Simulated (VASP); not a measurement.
# Si5PdW in VASP: further runs, part 2 of 3

VASP 6.6.1.

**3. Relaxation of cell and atoms, PBE**

This run uses another cell than the first one, of 15.00 Å³/atom.

The input, INCAR:

```
  PREC = Accurate
  ENCUT = 600
  EDIFF = 1E-6
  ISMEAR = 0
  SIGMA = 0.1
  LREAL = False
  LASPH = True
  NELM = 80
  ALGO = Normal
  ISIF = 3
  LWAVE = False
  LCHARG = False
  GGA = PE
  IBRION = 2
  NSW = 100
  EDIFFG = -0.01
```

The input, KPOINTS:

```
regular mesh
0
Gamma
  8 8 4
```

The input, POSCAR:

```
Si5PdW
1.0
    3.8265275919      0.0000000000      0.0000000000
    0.0000000000      3.8265275919      0.0000000000
    0.0000000000      0.0000000000      7.1696828333
Si Pd W
5 1 1
Direct
    0.5000000000      0.0000000000      0.7638153219
    0.5000000000      0.0000000000      0.2361846781
    0.0000000000      0.5000000000      0.7638153219
    0.0000000000      0.5000000000      0.2361846781
    0.0000000000      0.0000000000      0.5000000000
    0.0000000000      0.0000000000      0.0000000000
    0.5000000000      0.5000000000      0.5000000000
```

Potentials or basis: VASP PAW PBE potentials, release 64 (Si, Pd, W_sv).

Command:

```sh
cat potpaw_PBE.64/Si/POTCAR potpaw_PBE.64/Pd/POTCAR potpaw_PBE.64/W_sv/POTCAR > POTCAR
mpirun -np 1 vasp_std > vasp.out
```

OUTCAR:

```text
PREC = Accurate
   ENCUT = 600
   EDIFF = 1E-6
   ISMEAR = 0
   LREAL = False
   LASPH = True
   NELM = 80
   ISIF = 3
   GGA = PE
   IBRION = 2
   NSW = 100
   EDIFFG = -0.01

 ion  position               nearest neighbor table
   1  0.500  0.000  0.764-   6 2.56   6 2.56   7 2.69   7 2.69   5 2.69   5 2.69   3 2.71   3 2.71
                             3 2.71   3 2.71
   2  0.500  0.000  0.236-   6 2.56   6 2.56   7 2.69   7 2.69   5 2.69   5 2.69   4 2.71   4 2.71
                             4 2.71   4 2.71
   3  0.000  0.500  0.764-   6 2.56   6 2.56   7 2.69   5 2.69   5 2.69   7 2.69   1 2.71   1 2.71
                             1 2.71   1 2.71
   4  0.000  0.500  0.236-   6 2.56   6 2.56   7 2.69   5 2.69   5 2.69   7 2.69   2 2.71   2 2.71
                             2 2.71   2 2.71
   5  0.000  0.000  0.500-   1 2.69   2 2.69   3 2.69   4 2.69   3 2.69   4 2.69   1 2.69   2 2.69
                             7 2.71   7 2.71   7 2.71   7 2.71
   6  0.000  0.000  0.000-   1 2.56   2 2.56   3 2.56   4 2.56   3 2.56   4 2.56   1 2.56   2 2.56

   7  0.500  0.500  0.500-   1 2.69   2 2.69   3 2.69   4 2.69   1 2.69   2 2.69   3 2.69   4 2.69
                             5 2.71   5 2.71   5 2.71   5 2.71

  LATTYP: Found a simple tetragonal cell.
 ALAT       =     3.8265275919
 C/A-ratio  =     1.8736785927

  Lattice vectors:

 A1 = (   3.8265275919,   0.0000000000,   0.0000000000)
 A2 = (   0.0000000000,   3.8265275919,   0.0000000000)
 A3 = (   0.0000000000,   0.0000000000,   7.1696828333)

Analysis of symmetry for initial positions (statically):
=====================================================================
 Subroutine PRICEL returns:
 Original cell was already a primitive cell.

 Routine SETGRP: Setting up the symmetry group for a
 simple tetragonal supercell.

 Subroutine GETGRP returns: Found 16 space group operations
 (whereof 16 operations were pure point group operations)
 out of a pool of 16 trial point group operations.

The static configuration has the point symmetry D_4h.

Analysis of symmetry for dynamics (positions and initial velocities):
=====================================================================
 Subroutine PRICEL returns:
 Original cell was already a primitive cell.

 Routine SETGRP: Setting up the symmetry group for a
 simple tetragonal supercell.

 Subroutine GETGRP returns: Found 16 space group operations
 (whereof 16 operations were pure point group operations)
 out of a pool of 16 trial point group operations.

The dynamic configuration has the point symmetry D_4h.

 Subroutine INISYM returns: Found 16 space group operations
 (whereof 16 operations are pure point group operations),
 and found     1 'primitive' translations

----------------------------------------------------------------------------------------

                                     Primitive cell

  volume of cell :     104.9807

  direct lattice vectors                    reciprocal lattice vectors
     3.826527592  0.000000000  0.000000000     0.261333540  0.000000000  0.000000000
     0.000000000  3.826527592  0.000000000     0.000000000  0.261333540  0.000000000
     0.000000000  0.000000000  7.169682833     0.000000000  0.000000000  0.139476184

  length of vectors
[... 73 lines left out ...]
 [... further k-points ...]
   k-points           NKPTS =     45   k-points in BZ     NKDIM =     45   number of bands    NBANDS=     26
   number of dos      NEDOS =    301   number of ions     NIONS =      7
   total plane-waves  NPLWV =  61440
   dimension x,y,z NGX =    32 NGY =   32 NGZ =   60
   dimension x,y,z NGXF=    64 NGYF=   64 NGZF=  120
   ions per type =               5   1   1
   NGX,Y,Z   is equivalent  to a cutoff of  13.90, 13.90, 13.91 a.u.
   NGXF,Y,Z  is equivalent  to a cutoff of  27.81, 27.81, 27.82 a.u.
 SYSTEM =  unknown system
   PREC   = accura    normal or accurate (medium, high low for compatibility)
   ISTART =      0    job   : 0-new  1-cont  2-samecut
   ICHARG =      2    charge: 1-file 2-atom 10-const
   ISPIN  =      1    spin polarized calculation?
   LNONCOLLINEAR =      F non collinear calculations
   LSORBIT =      F    spin-orbit coupling
   LASPH  =      T    aspherical Exc in radial PAW
   ENCUT  =  600.0 eV  44.10 Ry    6.64 a.u.   7.64  7.64 14.32*2*pi/ulx,y,z
   NELM   =     80;   NELMIN=  2; NELMDL= -5     # of ELM steps
   EDIFF  = 0.1E-05   stopping-criterion for ELM
   LREAL  =      F    real-space projection
   EDIFFG = -.1E-01   stopping-criterion for IOM
   NSW    =    100    number of steps for IOM
   IBRION =      2    ionic relax: 0-MD 1-quasi-New 2-CG
   NFREE  =      1    steps in history (QN), initial steepest desc. (CG)
   ISIF   =      3    stress and relaxation
   ISYM   =      2    0-nonsym 1-usesym 2-fastsym
   POTIM  = 0.5000    time-step for ionic-motion
   TEBEG  =    0.0;   TEEND  =   0.0 temperature during run
   PSTRESS=    0.0 pullay stress
   NELECT =      44.0000    total number of electrons
   NUPDOWN=      -1.0000    fix difference up-down
   EMIN   =  10.00;   EMAX   =-10.00  energy-range for DOS
   EFERMI =   0.00;   METHOD = LEGACY
   ISMEAR =     0;   SIGMA  =   0.10  broadening in eV -4-tet -1-fermi 0-gaus
   EFERMI_NEDOS =   21; number of points for ismear=-14 and -15
   IALGO  =     38    algorithm
   IMIX   =      4    mixing-type and parameters
     AMIX     =   0.40;   BMIX     =  1.00
     AMIX_MAG =   1.60;   BMIX_MAG =  1.00
  volume/ion in A,a.u.               =      15.00       101.21
  Fermi-wavevector in a.u.,A,eV,Ry     =   1.225150  2.315197 20.422235  1.500992
  Thomas-Fermi vector in A             =   2.360198
   LORBIT       =      0    0 simple, 1 ext, 2 COOP (PROOUT), +10 PAW based schemes
   GGA     = PE    functional components
   LHFCALC =     F    Hartree Fock is set to
   AEXX    =    0.0000 exact exchange contribution
   IVDW    =     0    specifies the selected vdW correction
   LEPSILON=     F    determine dielectric tensor
   LRPA    =     F    only Hartree local field effects (RPA)
 conjugate gradient relaxation of ions
 non-spin polarized calculation
 Gauss-broadening in eV      SIGMA  =   0.10
  energy-cutoff  :      600.00
  volume of cell :      104.98
 maximum number of plane-waves:      3526
 NGX is ok and might be reduce to    32
   NGX = 15   NGY = 15   NGZ = 29

--------------------------------------- Ionic step        1  -------------------------------------------

 number of electron      43.9999993 magnetization

 Free energy of the ion-electron system (eV)
  ---------------------------------------------------
  ext. energy  EPLUGINS =         0.00000000
  ---------------------------------------------------
  free energy    TOTEN  =       -44.44849349 eV

  energy without entropy =      -44.42909973  energy(sigma->0) =      -44.43879661

------------------------ aborting loop because EDIFF is reached ----------------------------------------

  FORCE on cell =-STRESS in cart. coord.  units (eV):
  Direction    XX          YY          ZZ          XY          YZ          ZX
  --------------------------------------------------------------------------------------
  -------------------------------------------------------------------------------------
  Total       -0.1635602     -0.1635602      0.6336059      0.0000000      0.0000000      0.0000000
  in kB       -2.4961952     -2.4961952      9.6698588      0.0000000      0.0000000      0.0000000
  external PRESSURE =       1.5591561 kB  Pullay stress =       0.0000000 kB
[... 151 lines left out ...]
--------------------------------------- Ionic step        5  -------------------------------------------

 number of electron      43.9999997 magnetization

 Free energy of the ion-electron system (eV)
  ---------------------------------------------------
  ext. energy  EPLUGINS =         0.00000000
  ---------------------------------------------------
  free energy    TOTEN  =       -44.45252076 eV

  energy without entropy =      -44.43136800  energy(sigma->0) =      -44.44194438

 E-fermi :  10.1725     XC(G=0): -11.6246

 val. band max:       10.1665737764   @ k =   0.5000   0.3750   0.5000
 cond. band min:      10.2110800842   @ k =   0.5000   0.3750   0.5000
 fundamental gap:      0.0445063078
 Fermi energy:        10.1725458978

 k-point     1 :       0.0000    0.0000    0.0000
  band No.  band energies     occupation
      1     -63.9213      2.00000
      2     -28.1868      2.00000
      3     -28.1868      2.00000
      4     -28.1808      2.00000
      5      -3.4568      2.00000
      6      -1.1583      2.00000
[... 685 lines left out ...]
     25      11.6076      0.00000
     26      12.1384      0.00000

 [... further k-points ...]

------------------------ aborting loop because EDIFF is reached ----------------------------------------

  FORCE on cell =-STRESS in cart. coord.  units (eV):
  Direction    XX          YY          ZZ          XY          YZ          ZX
  --------------------------------------------------------------------------------------
  -------------------------------------------------------------------------------------
  Total       -0.0056447     -0.0056447     -0.0298365      0.0000000      0.0000000     -0.0000000
  in kB       -0.0860457     -0.0860457     -0.4548152      0.0000000      0.0000000     -0.0000000
  external PRESSURE =      -0.2089689 kB  Pullay stress =       0.0000000 kB
[... 22 lines left out ...]
  FREE ENERGIE OF THE ION-ELECTRON SYSTEM (eV)
  ---------------------------------------------------
  free  energy   TOTEN  =       -44.4525207553 eV

  energy  without entropy=      -44.4313679973  energy(sigma->0) =      -44.44194438

 reached required accuracy - stopping structural energy minimisation
```

Run time: 3.7 min. Hardware: 1 thread of Intel Xeon 6975P-C (Granite Rapids), shared host; peak memory 0.35 GiB.

What came out:

- Free energy: -44.4525 eV
- Relaxed volume: 15.02 Å³/atom
- Relaxed cell: a = 3.807 Å, b = 3.807 Å, c = 7.251 Å, α = 90.00°, β = 90.00°, γ = 90.00°
- Space group after relaxing (to 0.1 Å): P4/mmm (No. 123)
- Energy gained by relaxing: 0.6 meV/atom
- Ionic steps: 5
- Pressure after relaxing: 0.0 GPa
- Largest force after relaxing: 0.003 eV/Å
- Band gap on the k mesh: zero (bands 22 and 23 overlap by 0.96 eV)

Forces on the atoms (eV/Å):
```
Si   0.000  0.000  0.003
Si   0.000  0.000 -0.003
Si   0.000  0.000  0.003
Si   0.000  0.000 -0.003
Si   0.000  0.000  0.000
Pd   0.000  0.000  0.000
W    0.000  0.000  0.000
```

The path:
| step | energy change (eV) | largest force (eV/Å) | pressure (GPa) | volume (Å³) |
| --- | --- | --- | --- | --- |
| 1 | 0.0000 | 0.0028 | 0.16 | 104.98 |
| 2 | -0.0023 | 0.0046 | -0.15 | 105.20 |
| 3 | -0.0032 | 0.0051 | -0.51 | 105.48 |
| 4 | -0.0039 | 0.0058 | 0.13 | 104.99 |
| 5 | -0.0040 | 0.0031 | -0.02 | 105.11 |

Final structure:
```
Si Pd W
1.0
     3.80728    0.00000    0.00000
     0.00000    3.80728    0.00000
     0.00000    0.00000    7.25093
Si Pd W
5 1 1
Direct
  0.50000 0.00000 0.76374
  0.50000 0.00000 0.23626
  0.00000 0.50000 0.76374
  0.00000 0.50000 0.23626
  0.00000 0.00000 0.50000
  0.00000 0.00000 0.00000
  0.50000 0.50000 0.50000
```

Caveat: spin-orbit coupling is left out, which moves the levels of the heavy elements.

**4. Single point, PBE**

This run uses another cell than the first one, of 15.74 Å³/atom.

The input, INCAR:

```
  PREC = Accurate
  ENCUT = 500
  EDIFF = 1E-6
  ISMEAR = 0
  SIGMA = 0.2
  LREAL = False
  LASPH = True
  NELM = 120
  ALGO = Normal
  ISIF = 2
  LWAVE = False
  LCHARG = True
  GGA = PE
  LELF = True
  LVHAR = True
  NBANDS = 31
  GGA_COMPAT = False
```

The input, KPOINTS:

```
regular mesh
0
Gamma
  4 4 3
```

The input, POSCAR:

```
Si5PdW
1.0
    4.3095192772      0.0000000000      0.0000000000
    0.0000000000      4.3095192772      0.0000000000
    0.0000000000      0.0000000000      5.9323474321
Si Pd W
5 1 1
Direct
    0.5000000000      0.5000000000      0.0000000000
    0.5000000000      0.0000000000      0.2749432046
    0.0000000000      0.5000000000      0.2749432046
    0.5000000000      0.0000000000      0.7250567954
    0.0000000000      0.5000000000      0.7250567954
    0.0000000000      0.0000000000      0.0000000000
    0.0000000000      0.0000000000      0.5000000000
```

Command:

```sh
cat potpaw_PBE.64/Si/POTCAR potpaw_PBE.64/Pd/POTCAR potpaw_PBE.64/W_sv/POTCAR > POTCAR
mpirun -np 1 vasp_std > vasp.out
```

It took 45 s on 1 thread of Intel Xeon 8481C, shared host; peak memory 0.22 GiB.

Results (log left out):

| Quantity | Value |
| --- | --- |
| Free energy | -43.2909 eV |
| Pressure | 0.4 GPa |
| Largest force | 0.037 eV/Å |
| Band gap on the k mesh | zero (bands 22 and 23 overlap by 1.03 eV) |

Forces on the atoms (eV/Å):
```
Si   0.000  0.000  0.000
Si   0.000  0.000  0.037
Si   0.000  0.000  0.037
Si   0.000  0.000 -0.037
Si   0.000  0.000 -0.037
Pd   0.000  0.000  0.000
W    0.000  0.000  0.000
```

Stress tensor (GPa, compression positive):
```
 0.55  0.00  0.00
 0.00  0.55  0.00
 0.00  0.00 -0.02
```

Levels at points of the mesh, in eV from the Fermi level:
```
           k point  band 18  band 19  band 20  band 21  band 22  band 23  band 24  band 25  band 26  band 27
(0.00, 0.00, 0.00)    -1.71    -1.71    -0.51     0.02     0.44     0.44     0.54     1.80     1.80     2.12
(0.50, 0.00, 0.00)    -2.09    -1.97    -1.50    -1.37    -0.08     0.30     0.63     1.00     1.40     2.09
(0.50, 0.50, 0.00)    -2.50    -2.50    -2.38    -1.66    -1.58     0.99     0.99     3.11     3.45     3.96
```

Caveat: the k points lie up to 0.36 Å⁻¹ apart, too coarse for converged energies and pressures of a metal; spin-orbit coupling is left out, which moves the levels of the heavy elements.

[end of part 2 of 3]

The gap in the log of VASP goes by the Fermi energy; the results here count the filled bands.